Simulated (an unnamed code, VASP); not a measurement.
# Ba2TiO4 in VASP and in the unnamed code

```
Ba Ti O
1.0
     3.91651    0.00000    0.00000
     0.00000    3.91651    0.00000
     0.00000    0.00000   10.33106
Ba Ti O
2 1 4
Direct
  0.00000 0.00000 0.68774
  0.00000 0.00000 0.31226
  0.50000 0.50000 0.50000
  0.00000 0.50000 0.50000
  0.50000 0.50000 0.68996
  0.50000 0.50000 0.31004
  0.50000 0.00000 0.50000
```

Alike in both runs: functional PBEsol; k mesh 8 × 8 × 4; occupations gaussian, width 0.02 eV; no spin polarisation.

The unnamed code relaxed the structure, and its values are those at the end. VASP's run is a single point on that final structure, the one shown.

|  | VASP | unnamed code |
| --- | --- | --- |
| version | VASP 6.6.1 | unnamed code |
| potentials or method | VASP PAW PBE potentials, release 64 (Ba_sv, Ti_sv, O) | scalar-relativistic, plane waves, PAW |
| plane-wave cutoff (eV) | 600 | 420 |
| valence electrons in the cell | 56 | 56 |

VASP gave:

```
gap on the k mesh at the Fermi level (eV) : 1.95
least direct gap on the mesh (eV)         : 1.95
pressure (GPa)                            : 1.2
rms of the force components (eV/Å)        : 0.063
```

Task: Estimate the unnamed code's values.

Result: gap on the k mesh at the Fermi level (eV): 1.98; least direct gap on the mesh (eV): 1.99; pressure (GPa): 0.0; rms of the force components (eV/Å): 0.000.

VASP's potentials were made for PBE, not for PBEsol.

Spin-orbit coupling is off throughout.

Time and hardware:

|  | VASP | unnamed code |
| --- | --- | --- |
| wall time | not given | 185 s |
| run on | 1 core | 2 threads |
| processor | virtual AMD Turin | Intel Xeon 6975P-C (Granite Rapids) |
| launch command | `mpirun -np 1 vasp_std > vasp.out` | `dft run input.yaml --threads 2 --pin off --max-ram 5120MiB --backend cpu --events-out ev --progress --plain --runs-dir out` |

Each time is that of a single run on a shared host, so it is rough. The unnamed code's time covers its whole relaxation, of 35 steps. The unnamed code was a development build. These times show the scale of the cost.
